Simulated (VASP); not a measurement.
Wanted: the native input for a VASP 6.6.1 run.

| Property | Result |
| --- | --- |
| Task | single point |
| Functional | PBE |
| Potentials or basis | VASP PAW PBE potentials, release 64 (V_sv, Ga_d, Br) |
| Cutoff | 520 eV |
| k mesh | 8 × 9 × 4 |
| Occupations | fermi-dirac, width 0.1 eV |
| Spin | no spin polarisation |
| Dipole correction | no |
| Further INCAR settings | ALGO = Normal; EDIFF = 1e-07; NBANDS = 42 |

The structure of VGaBr lies in POSCAR:

```
VGaBr
1.0
    4.0747660000      0.0000000000      0.0000000000
    0.0000000000      3.6483990000      0.0000000000
    0.0000000000      0.0000000000      9.0940130000
V Ga Br
2 2 2
Direct
    0.2500000000      0.2500000000      0.1040000000
    0.7500000000      0.7500000000      0.8960000000
    0.2500000000      0.7500000000      0.9630000000
    0.7500000000      0.2500000000      0.0370000000
    0.2500000000      0.7500000000      0.3280000000
    0.7500000000      0.2500000000      0.6720000000
```

One way to write it, as run:

INCAR

```
SYSTEM = VGaBr
PREC = Accurate ; ENCUT = 520
EDIFF = 1E-7 ; ISMEAR = -1
SIGMA = 0.1 ; LREAL = .FALSE.
LASPH = .TRUE. ; NELM = 100
ALGO = Normal ; ISIF = 2
LWAVE = .FALSE. ; LCHARG = .TRUE.
GGA = PE ; LELF = .TRUE.
LVHAR = .TRUE. ; NBANDS = 42
```

KPOINTS

```
regular mesh
0
G
  8 9 4
  0 0 0
```

Potentials or basis: VASP PAW PBE potentials, release 64 (V_sv, Ga_d, Br).

Launch:

```sh
$ cat potpaw_PBE.64/V_sv/POTCAR potpaw_PBE.64/Ga_d/POTCAR potpaw_PBE.64/Br/POTCAR > POTCAR
$ mpirun -np 1 vasp_std > vasp.out
```

It gave:

The pressure is 21.2 GPa, the largest force is 5.933 eV/Å and the band gap on the k mesh is zero (bands 33 and 34 overlap by 1.47 eV).

Caveat: the stress differs along the axes, from 7 to 40 GPa; this functional lacks dispersion, which binds layers or chains, so the pressure and a relaxed spacing across them are unreliable; the run has no spin polarisation; forces of over 1 eV/Å act on the atoms, so gaps and moduli don't describe the material at rest.

Wall time 8 min on 1 thread of Intel(R) Xeon(R) Platinum 8259CL CPU @ 2.50GHz (Skylake/Cascade Lake), on a shared host, peak memory 0.49 GiB.
